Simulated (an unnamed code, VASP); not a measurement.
Two plane-wave programs on Zn2S

```
Zn S
1.0
     3.57616    0.00000    0.00000
     0.00000    3.57616    0.00000
     0.00000    0.00000    8.61887
Zn S
4 2
Direct
  0.50000 0.50000 0.00000
  0.00000 0.50000 0.37953
  0.00000 0.00000 0.00000
  0.50000 0.00000 0.62047
  0.50000 0.00000 0.33365
  0.00000 0.50000 0.66635
```

Alike in both runs: functional PBE; k mesh 4 × 4 × 3; occupations gaussian, width 0.2 eV; no spin polarisation.

The unnamed code relaxed the structure, and its values are those at the end. VASP's run is a single point on that final structure, the one shown.

|  | VASP | unnamed code |
| --- | --- | --- |
| version | VASP 6.6.1 | unnamed code |
| potentials or method | VASP PAW PBE potentials, release 64 (Zn, S) | scalar-relativistic, plane waves, PAW |
| plane-wave cutoff (eV) | 500 | 420 |
| valence electrons in the cell | 60 | 60 |

|  | VASP | unnamed code | unnamed code less VASP |
| --- | --- | --- | --- |
| gap on the k mesh at the Fermi level (eV) | none | none | - |
| pressure (GPa) | 0.4 | 0.2 | -0.16 |
| rms of the force components (eV/Å) | 0.016 | 0.022 | +0.0057 |

A gap of «none» marks a metal or a gap that the smearing closes. The functional is the same, so the differences come from potentials, cutoffs and numerics.

The k mesh is coarse, so the values compare programs but aren't converged.

Time and hardware:

|  | unnamed code | VASP |
| --- | --- | --- |
| wall time | 56 s | not given |
| run on | 1 thread | 1 core |
| processor | Arm Neoverse V2 | Intel Xeon 8259CL |
| launch command | `dft run input.yaml --threads 1 --pin off --max-ram 2560MiB --backend cpu --events-out ev --progress --plain --runs-dir out` | `mpirun -np 1 vasp_std > vasp.out` |

Each time is that of a single run on a shared host, so it is rough. The unnamed code's time covers its whole relaxation, of 14 steps. The unnamed code was a development build.
